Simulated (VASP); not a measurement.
Input of a VASP 6.6.1 run:

INCAR

```
SYSTEM = WS2
  PREC = Accurate
  ENCUT = 400
  EDIFF = 1E-6
  ISMEAR = 0
  SIGMA = 0.1
  LREAL = .FALSE.
  LASPH = .TRUE.
  NELM = 120
  ALGO = Normal
  ISIF = 2
  LWAVE = .FALSE.
  LCHARG = .FALSE.
  LDIPOL = .TRUE.
  IDIPOL = 3
  DIPOL = 0.5 0.5 0.500
  GGA = PE
  IVDW = 12
  NBANDS = 20
  GGA_COMPAT = .FALSE.
  NELMDL = -8
```

File KPOINTS:

```
regular mesh
0
G
  15 15 1
  0 0 0
```

The input POSCAR:

```
WS2
1.0
    3.2530000000      0.0000000000      0.0000000000
   -1.6265000000      2.8171806385      0.0000000000
    0.0000000000      0.0000000000     32.0000000000
W S
1 2
Direct
    0.0000000000      0.0000000000      0.5000000000
    0.3333333333      0.6666666667      0.5463281250
    0.6666666667      0.3333333333      0.4536718750
```

Potentials or basis: VASP PAW PBE potentials, release 64 (W_sv, S).

Command:

```sh
$ cat potpaw_PBE.64/W_sv/POTCAR potpaw_PBE.64/S/POTCAR > POTCAR
$ mpirun -np 1 vasp_std > vasp.out
```

Predict the largest force.

1.094 eV/Å.

What does it give for the band gap on the k mesh?

Zero (bands 13 and 14 overlap by 1.25 eV).

Forces on the atoms (eV/Å):
```
W    0.000  0.000  0.000
S    0.000  0.000  1.094
S    0.000  0.000 -1.094
```

Caveat: spin-orbit coupling is left out, which moves the levels of the heavy elements.

Cost: the PBE+D3(BJ) single point behind this (3 atoms in its input) took 4.8 min of wall time on one MPI rank of Intel Xeon 8481C. The host was shared, so the time is rough.
